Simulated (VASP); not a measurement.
# Te2HPt in VASP: a series of runs

Runs on Te2HPt. Level: PBE+D3(BJ). Tasks: single point.

Program: VASP 6.6.1. These are calculated values, not measurements. Logs are shortened: lines on timing, memory, paths and dates and some standing lists are left out, and cuts for length are marked.

### Step 1. The cell of the first run

The cell holds a slab with vacuum, 4 atoms: a = 3.973 Å, b = 3.973 Å, c = 19.917 Å, α = 90.00°, β = 90.00°, γ = 120.00°.

### Step 2. Single point, PBE+D3(BJ), collinear spin

File INCAR:

```
  PREC = Accurate
  ENCUT = 400
  EDIFF = 1E-6
  ISMEAR = 0
  SIGMA = 0.05
  LREAL = False
  LASPH = True
  NELM = 200
  ALGO = Normal
  ISIF = 2
  LWAVE = False
  LCHARG = True
  ISPIN = 2
  MAGMOM = 0 0 0 1
  LORBIT = 11
  LMAXMIX = 4
  LDIPOL = True
  IDIPOL = 3
  DIPOL = 0.5 0.5 0.321
  GGA = PE
  IVDW = 12
  LELF = True
  LVHAR = True
  LVACPOTAV = True
  NBANDS = 24
  GGA_COMPAT = False
  NELMDL = -8
```

File KPOINTS:

```
regular mesh
0
Gamma
  9 9 1
```

File POSCAR:

```
Te2HPt
1.0
    3.9734936749      0.0000000000      0.0000000000
   -1.9867468374      3.4411464642      0.0000000000
    0.0000000000      0.0000000000     19.9167329162
Te Pt H
2 1 1
Direct
    0.6666666667      0.3333333333      0.2008361520
    0.3333333333      0.6666666667      0.3422616021
    0.0000000000      0.0000000000      0.2715488771
    0.3333333333      0.6666666667      0.4677841971
```

Potentials or basis: VASP PAW PBE potentials, release 64 (Te, Pt, H).

Started as:

```console
$ cat potpaw_PBE.64/Te/POTCAR potpaw_PBE.64/Pt/POTCAR potpaw_PBE.64/H/POTCAR > POTCAR
$ mpirun -np 1 vasp_std > vasp.out
```

OUTCAR:

```text
PREC = Accurate
   ENCUT = 400
   EDIFF = 1E-6
   ISMEAR = 0
   LREAL = False
   LASPH = True
   NELM = 200
   ISIF = 2
   ISPIN = 2
   LORBIT = 11
   GGA = PE
   IVDW = 12
   NELMDL = -8
 IVDW          = 12

 ion  position               nearest neighbor table
   1  0.667  0.333  0.201-   3 2.69   3 2.69   3 2.69   2 3.63   2 3.63   2 3.63
   2  0.333  0.667  0.342-   3 2.69   3 2.69   3 2.69   1 3.63   1 3.63   1 3.63
   3  0.000  0.000  0.272-   2 2.69   2 2.69   2 2.69   1 2.69   1 2.69   1 2.69
   4  0.333  0.667  0.468-

  LATTYP: Found a hexagonal cell.
 ALAT       =     3.9734936749
 C/A-ratio  =     5.0123982937

  Lattice vectors:

 A1 = (   3.9734936749,   0.0000000000,   0.0000000000)
 A2 = (  -1.9867468374,   3.4411464642,   0.0000000000)
 A3 = (   0.0000000000,   0.0000000000,  19.9167329162)

Analysis of symmetry for initial positions (statically):
=====================================================================
 Subroutine PRICEL returns:
 Original cell was already a primitive cell.

 Routine SETGRP: Setting up the symmetry group for a
 hexagonal supercell.

 Subroutine GETGRP returns: Found  6 space group operations
 (whereof  6 operations were pure point group operations)
 out of a pool of 24 trial point group operations.

The static configuration has the point symmetry C_3v.

Analysis of symmetry for dynamics (positions and initial velocities):
=====================================================================
 Subroutine PRICEL returns:
 Original cell was already a primitive cell.

 Routine SETGRP: Setting up the symmetry group for a
 hexagonal supercell.

 Subroutine GETGRP returns: Found  6 space group operations
 (whereof  6 operations were pure point group operations)
 out of a pool of 24 trial point group operations.

The dynamic configuration has the point symmetry C_3v.

Analysis of structural, dynamic, and magnetic symmetry:
=====================================================================
 Subroutine PRICEL returns:
 Original cell was already a primitive cell.

 Routine SETGRP: Setting up the symmetry group for a
 hexagonal supercell.

 Subroutine GETGRP returns: Found  6 space group operations
 (whereof  6 operations were pure point group operations)
 out of a pool of 24 trial point group operations.

The overall configuration has the point symmetry C_3v.

 Subroutine INISYM returns: Found  6 space group operations
 (whereof  6 operations are pure point group operations),
 and found     1 'primitive' translations

----------------------------------------------------------------------------------------

                                     Primitive cell

  volume of cell :     272.3289

  direct lattice vectors                    reciprocal lattice vectors
     3.973493675  0.000000000  0.000000000     0.251667696  0.145300412  0.000000000
    -1.986746837  3.441146464  0.000000000     0.000000000  0.290600825  0.000000000
     0.000000000  0.000000000 19.916732916     0.000000000  0.000000000  0.050209038

  length of vectors
     3.973493675  3.973493675 19.916732916     0.290600825  0.290600825  0.050209038

  position of ions in fractional coordinates (direct lattice)
     0.666666667  0.333333333  0.200836152
     0.333333333  0.666666667  0.342261602
     0.000000000  0.000000000  0.271548877
     0.333333333  0.666666667  0.467784197

  ion indices of the primitive-cell ions
   primitive index   ion index
                 1           1
                 2           2
                 3           3
                 4           4

----------------------------------------------------------------------------------------

 KPOINTS: regular mesh

Automatic generation of k-mesh.
 Grid dimensions read from file:
 generate k-points for:    9    9    1

 Generating k-lattice:

  Cartesian coordinates                     Fractional coordinates (reciprocal lattice)
     0.027963077  0.016144490  0.000000000     0.111111111  0.000000000  0.000000000
     0.000000000  0.032288981  0.000000000     0.000000000  0.111111111  0.000000000
     0.000000000  0.000000000  0.050209038     0.000000000  0.000000000  1.000000000

  Length of vectors
     0.032288981  0.032288981  0.050209038

  Shift w.r.t. Gamma in fractional coordinates (k-lattice)
     0.000000000  0.000000000  0.000000000

 Subroutine IBZKPT returns following result:
 ===========================================

 Found     12 irreducible k-points:

 Following reciprocal coordinates:
            Coordinates               Weight
  0.000000  0.000000  0.000000      1.000000
  0.111111  0.000000  0.000000      6.000000
  0.222222  0.000000  0.000000      6.000000
  0.333333  0.000000  0.000000      6.000000
  0.444444  0.000000  0.000000      6.000000
  0.111111  0.111111  0.000000      6.000000
  0.222222  0.111111  0.000000     12.000000
  0.333333  0.111111  0.000000     12.000000
  0.444444  0.111111  0.000000      6.000000
[... 69 lines left out ...]
  ---------------------------------------------------
  free energy    TOTEN  =       -14.73596650 eV

  energy without entropy =      -14.73476263  energy(sigma->0) =      -14.73536456

 E-fermi :  -0.9629     XC(G=0):  -3.8250

 val. band max:       -1.0033562765   @ k =   0.1111   0.1111   0.0000
 cond. band min:      -0.9150063546   @ k =   0.2222   0.0000   0.0000
 fundamental gap:      0.0883499219
 Fermi energy:        -0.9629139789

 spin component 1

 k-point     1 :       0.0000    0.0000    0.0000
  band No.  band energies     occupation
      1     -14.4938      1.00000
      2     -12.5571      1.00000
      3      -6.8924      1.00000
      4      -6.6421      1.00000
      5      -6.6421      1.00000
      6      -4.9063      1.00000
[... 15 lines left out ...]
     22       5.6398      0.00000
     23       6.9141      0.00000

 k-point     2 :       0.1111    0.0000    0.0000
  band No.  band energies     occupation
      1     -14.3591      1.00000
      2     -12.5470      1.00000
      3      -6.7979      1.00000
      4      -6.6721      1.00000
      5      -6.5789      1.00000
      6      -5.0327      1.00000
[... 15 lines left out ...]
     22       5.6693      0.00000
     23       6.6036      0.00000
[... 232 lines left out ...]
     22       6.7908      0.00000
     23       6.9416      0.00000

 k-point    12 :       0.3333    0.3333    0.0000
  band No.  band energies     occupation
      1     -12.6473      1.00000
      2     -12.5412      1.00000
      3      -7.1959      1.00000
      4      -6.5991      1.00000
      5      -6.5836      1.00000
      6      -5.5841      1.00000
[... 15 lines left out ...]
     22       7.4101      0.00000
     23       7.5101      0.00000
 Fermi energy:        -0.9629139789

 spin component 2

 k-point     1 :       0.0000    0.0000    0.0000
  band No.  band energies     occupation
      1     -14.4465      1.00000
      2     -12.4966      1.00000
      3      -6.7722      1.00000
      4      -6.5692      1.00000
      5      -6.5692      1.00000
      6      -4.8394      1.00000
[... 15 lines left out ...]
     22       6.0218      0.00000
     23       7.1320      0.00000

 k-point     2 :       0.1111    0.0000    0.0000
  band No.  band energies     occupation
      1     -14.3117      1.00000
      2     -12.4867      1.00000
      3      -6.6744      1.00000
      4      -6.5987      1.00000
      5      -6.5040      1.00000
      6      -4.9631      1.00000
[... 15 lines left out ...]
     22       6.0491      0.00000
     23       6.7185      0.00000
[... 232 lines left out ...]
     22       7.0297      0.00000
     23       7.1413      0.00000

 k-point    12 :       0.3333    0.3333    0.0000
  band No.  band energies     occupation
      1     -12.6184      1.00000
      2     -12.4609      1.00000
      3      -7.1512      1.00000
      4      -6.5367      1.00000
      5      -6.5036      1.00000
      6      -5.3545      1.00000
[... 15 lines left out ...]
     22       7.6297      0.00000
     23       7.6505      0.00000
 [bands above 23 left out]

------------------------ aborting loop because EDIFF is reached ----------------------------------------

 Edisp (eV)   -1.10455

 E8    (eV) :    -0.5246

  FORCE on cell =-STRESS in cart. coord.  units (eV):
  Direction    XX          YY          ZZ          XY          YZ          ZX
  --------------------------------------------------------------------------------------
  -------------------------------------------------------------------------------------
  Total       0.34199     0.34199    -1.48452     0.00000     0.00000     0.00000
  in kB       2.01203     2.01203    -8.73378     0.00000     0.00000     0.00000
  external pressure =       -1.57 kB  Pullay stress =        0.00 kB

 VOLUME and BASIS-vectors are now :
 -----------------------------------------------------------------------------
  energy-cutoff  :      400.00
  volume of cell :      272.33
      direct lattice vectors                 reciprocal lattice vectors
     3.973493675  0.000000000  0.000000000     0.251667696  0.145300412  0.000000000
    -1.986746837  3.441146464  0.000000000     0.000000000  0.290600825  0.000000000
     0.000000000  0.000000000 19.916732916     0.000000000  0.000000000  0.050209038

 POSITION                                       TOTAL-FORCE (eV/Angst)
 -----------------------------------------------------------------------------------
      1.98675      1.14705      4.00000         0.000000      0.000000     -0.044638
     -0.00000      2.29410      6.81673        -0.000000      0.000000      0.400341
      0.00000      0.00000      5.40837         0.000000     -0.000000      0.166339
     -0.00000      2.29410      9.31673         0.000000     -0.000000     -0.522042
 -----------------------------------------------------------------------------------
    total drift:                                0.000000      0.000000      0.000141

  FREE ENERGIE OF THE ION-ELECTRON SYSTEM (eV)
  ---------------------------------------------------
  free  energy   TOTEN  =       -15.8405206532 eV

  energy  without entropy=      -15.8393167789  energy(sigma->0) =      -15.83991872

 vacuum level on the upper side and lower side of the slab         4.173         3.235

 total charge

# of ion       s       p       d       tot
------------------------------------------
    1        1.386   1.899   0.054   3.340
    2        1.399   1.859   0.058   3.317
    3        0.673   0.655   8.064   9.392
    4        0.391   0.002   0.000   0.392
--------------------------------------------------
tot          3.850   4.415   8.176  16.441

 magnetization (x)

# of ion       s       p       d       tot
------------------------------------------
    1        0.004   0.062   0.001   0.067
    2        0.031  -0.003   0.002   0.031
    3        0.001   0.008   0.102   0.112
    4        0.286  -0.000   0.000   0.286
--------------------------------------------------
tot          0.323   0.067   0.105   0.495
```

Run time: 8.7 min. Hardware: 1 thread of Intel Xeon 8259CL, shared host; peak memory 0.46 GiB.

Results:

```
Free energy                                           : -15.8405 eV
Largest force                                         : 0.522 eV/Å
Band gap on the k mesh                                : 0.09 eV (least direct gap 0.47 eV)
Net moment                                            : 0.98 μB per cell
Site moments                                          : Te +0.07, +0.03; Pt +0.11; H +0.29 μB
Valence electrons inside the program's atomic spheres : Te 3.34, 3.32; Pt 9.39; H 0.39
Dispersion energy per atom                            : -0.276 eV
```

Forces on the atoms (eV/Å):
```
Te   0.000  0.000 -0.045
Te   0.000  0.000  0.400
Pt   0.000  0.000  0.166
H    0.000  0.000 -0.522
```

Caveat: spin-orbit coupling is left out, which moves the levels of the heavy elements.

### Step 3. Single point, PBE+D3(BJ), collinear spin

File INCAR:

```
PREC     = Accurate       # precision mode
ENCUT    = 400            # plane-wave cutoff, eV
EDIFF    = 1E-6           # SCF threshold, eV
ISMEAR   = 0              # smearing method
SIGMA    = 0.05           # smearing width, eV
LREAL    = F              # projectors in reciprocal space
LASPH    = T              # aspherical terms in the spheres
NELM     = 200            # most SCF steps
ALGO     = Normal         # electronic algorithm
ISIF     = 2              # what is computed and relaxed
LWAVE    = F              # write WAVECAR
LCHARG   = T              # write CHGCAR
ISPIN    = 2              # spin polarisation
MAGMOM   = 0 0 0 1        # initial moments
LORBIT   = 11             # projections on sites
LMAXMIX  = 4              # l up to which the mixer works
LDIPOL   = T            
IDIPOL   = 3            
DIPOL    = 0.5 0.5 0.321
GGA      = PE             # functional
IVDW     = 12             # dispersion correction
LELF     = T              # ELF
LVHAR    = T            
LVACPOTAV= T            
NBANDS   = 24             # bands
GGA_COMPAT= F            
NELMDL   = -8
```

KPOINTS is that of step 2.

POSCAR, as its differences from that of step 2:

```diff
@@ -11,2 +11,2 @@
     0.0000000000      0.0000000000      0.2715488771
-    0.3333333333      0.6666666667      0.4677841971
+    0.6666666667      1.3333333333      0.4677841971
```

Potentials or basis: VASP PAW PBE potentials, release 64 (Te, Pt, H).

Started as:

```console
$ cat potpaw_PBE.64/Te/POTCAR potpaw_PBE.64/Pt/POTCAR potpaw_PBE.64/H/POTCAR > POTCAR
$ mpirun -np 1 vasp_std > vasp.out
```

It took 10 min on 1 thread of Intel Xeon 8259CL, shared host; peak memory 0.46 GiB.

Results (log left out):

```yaml
Free_energy: -15.7509 eV
Largest_force: 0.139 eV/Å
Band_gap_on_the_k_mesh: 0.46 eV (least direct gap 0.81 eV)
Net_moment: 1.00 μB per cell
Site_moments: Te +0.03, +0.02; Pt +0.02; H +0.36 μB
Valence_electrons_inside_the_program's_atomic_spheres: Te 3.34, 3.33; Pt 9.38; H 0.38
Dispersion_energy_per_atom: -0.278 eV
```

Forces in eV/Å, atoms in the order of the input:
```
Te   0.000  0.000  0.014
Te   0.000  0.000  0.075
Pt   0.000  0.000  0.050
H    0.000  0.000 -0.139
```

Levels at points of the mesh, in eV from the valence-band top:
Spin up:
```tsv
k point	band 9	band 10	band 11	band 12	band 13	band 14	band 15	band 16
(0.00, 0.00, 0.00)	-1.90	-0.38	-0.02	-0.02	2.33	2.33	3.90	4.35
```
Spin down:
| k point | band 7 | band 8 | band 9 | band 10 | band 11 | band 12 | band 13 | band 14 | band 15 | band 16 |
| --- | --- | --- | --- | --- | --- | --- | --- | --- | --- | --- |
| (0.00, 0.00, 0.00) | -3.43 | -2.09 | -1.03 | 0.00 | 0.00 | 1.62 | 2.35 | 2.35 | 3.93 | 4.41 |

Caveat: spin-orbit coupling is left out, which moves the levels of the heavy elements.

### Step 4. Single point, PBE+D3(BJ), collinear spin

File INCAR:

```
SYSTEM = Te2HPt
ALGO = Normal
DIPOL = 0.5 0.5 0.321
EDIFF = 1E-6
ENCUT = 400
GGA = PE
GGA_COMPAT = .False.
IDIPOL = 3
ISIF = 2
ISMEAR = 0
ISPIN = 2
IVDW = 12
LASPH = .True.
LCHARG = .False.
LDIPOL = .True.
LMAXMIX = 4
LORBIT = 11
LREAL = .False.
LWAVE = .False.
MAGMOM = 0 0 0 1
NBANDS = 24
NELM = 200
NELMDL = -8
PREC = Accurate
SIGMA = 0.05
```

File KPOINTS:

```
k-points
0
Gamma
  9 9 1
  0 0 0
```

POSCAR, as its differences from that of step 3:

```diff
@@ -11,2 +11,2 @@
     0.0000000000      0.0000000000      0.2715488771
-    0.6666666667      1.3333333333      0.4677841971
+    1.0000000000      1.0000000000      0.4677841971
```

Started as:

```console
$ cat potpaw_PBE.64/Te/POTCAR potpaw_PBE.64/Pt/POTCAR potpaw_PBE.64/H/POTCAR > POTCAR
$ mpirun -np 1 vasp_std > vasp.out
```

It took 52 min on 1 thread of Intel Xeon 8259CL, shared host; peak memory 0.47 GiB.

The run converged. Its results:

```yaml
Free_energy: -15.6976 eV
Largest_force: 0.037 eV/Å
Band_gap_on_the_k_mesh: 0.62 eV (least direct gap 1.00 eV)
Net_moment: 1.00 μB per cell
Site_moments: Te +0.02, +0.01; Pt +0.02; H +0.38 μB
Valence_electrons_inside_the_program's_atomic_spheres: Te 3.34; Pt 9.38; H 0.38
Dispersion_energy_per_atom: -0.278 eV
```

Forces in eV/Å, atoms in the order of the input:
```
Te   0.000  0.000  0.031
Te   0.000  0.000 -0.010
Pt   0.000  0.000  0.016
H    0.000  0.000 -0.037
```

Levels at points of the mesh, in eV from the valence-band top:
Spin up:
| k point | band 10 | band 11 | band 12 | band 13 | band 14 | band 15 |
| --- | --- | --- | --- | --- | --- | --- |
| (0.00, 0.00, 0.00) | -0.44 | -0.01 | -0.01 | 2.34 | 2.34 | 3.91 |
Spin down:
| k point | band 8 | band 9 | band 10 | band 11 | band 12 | band 13 | band 14 | band 15 |
| --- | --- | --- | --- | --- | --- | --- | --- | --- |
| (0.00, 0.00, 0.00) | -2.06 | -0.91 | 0.00 | 0.00 | 2.35 | 2.35 | 3.31 | 3.98 |

Caveat: spin-orbit coupling is left out, which moves the levels of the heavy elements.

### Step 5. Single point, PBE+D3(BJ), collinear spin

File INCAR:

```
SYSTEM = Te2HPt
PREC = Accurate ; ENCUT = 400
EDIFF = 1E-6 ; ISMEAR = 0
SIGMA = 0.05 ; LREAL = .False.
LASPH = .True. ; NELM = 200
ALGO = Normal ; ISIF = 2
LWAVE = .False. ; LCHARG = .True.
ISPIN = 2 ; MAGMOM = 0 0 0 1
LORBIT = 11 ; LMAXMIX = 4
LDIPOL = .True. ; IDIPOL = 3
DIPOL = 0.5 0.5 0.321 ; GGA = PE
IVDW = 12 ; LELF = .True.
LVHAR = .True. ; LVACPOTAV = .True.
NBANDS = 24 ; GGA_COMPAT = .False.
NELMDL = -8
```

File KPOINTS:

```
regular mesh
0
Gamma
  9 9 1
  0 0 0
```

POSCAR, as its differences from that of step 4:

```diff
@@ -11,2 +11,2 @@
     0.0000000000      0.0000000000      0.2715488771
-    1.0000000000      1.0000000000      0.4677841971
+    0.3333333333      0.6666666667      0.4677841971
```

Started as:

```console
$ cat potpaw_PBE.64/Te/POTCAR potpaw_PBE.64/Pt/POTCAR potpaw_PBE.64/H/POTCAR > POTCAR
$ mpirun -np 1 vasp_std > vasp.out
```

Run time: 9 min. Hardware: 1 thread of Intel Xeon 8259CL, shared host; peak memory 0.46 GiB.

Results (log left out):

```yaml
Free_energy: -15.8405 eV
Largest_force: 0.522 eV/Å
Band_gap_on_the_k_mesh: 0.09 eV (least direct gap 0.47 eV)
Net_moment: 0.98 μB per cell
Site_moments: Te +0.07, +0.03; Pt +0.11; H +0.29 μB
Valence_electrons_inside_the_program's_atomic_spheres: Te 3.34, 3.32; Pt 9.39; H 0.39
Dispersion_energy_per_atom: -0.276 eV
```

Forces in eV/Å, atoms in the order of the input:
```
Te   0.000  0.000 -0.045
Te   0.000  0.000  0.400
Pt   0.000  0.000  0.166
H    0.000  0.000 -0.522
```

Levels at points of the mesh, in eV from the valence-band top:
Spin up:
| k point | band 10 | band 11 | band 12 | band 13 | band 14 | band 15 |
| --- | --- | --- | --- | --- | --- | --- |
| (0.00, 0.00, 0.00) | -0.53 | -0.53 | -0.29 | 1.83 | 1.83 | 3.43 |
Spin down:
| k point | band 8 | band 9 | band 10 | band 11 | band 12 | band 13 | band 14 | band 15 |
| --- | --- | --- | --- | --- | --- | --- | --- | --- |
| (0.00, 0.00, 0.00) | -2.70 | -1.69 | -0.46 | -0.46 | 1.11 | 1.91 | 1.91 | 3.47 |

Caveat: spin-orbit coupling is left out, which moves the levels of the heavy elements.

### Step 6. Overview

| cell | gap on the mesh (eV) | moment (μB) | largest force (eV/Å) |
| --- | --- | --- | --- |
| as given, atomic positions A | 0.09 | 0.98 | 0.52 |
| as given, atomic positions B | 0.46 | 1.00 | 0.14 |
| as given, atomic positions C | 0.62 | 1.00 | 0.04 |

Alike in all rows: task single point; level PBE+D3(BJ); potentials or basis VASP PAW PBE potentials, release 64 (Te, Pt, H); spin collinear; k mesh 9 × 9 × 1; cutoff (eV) 400; smearing gaussian 0.05 eV.

Caveats: spin-orbit coupling is left out, which moves the levels of the heavy elements.

Absolute energies hang on the potentials; compare differences alone.
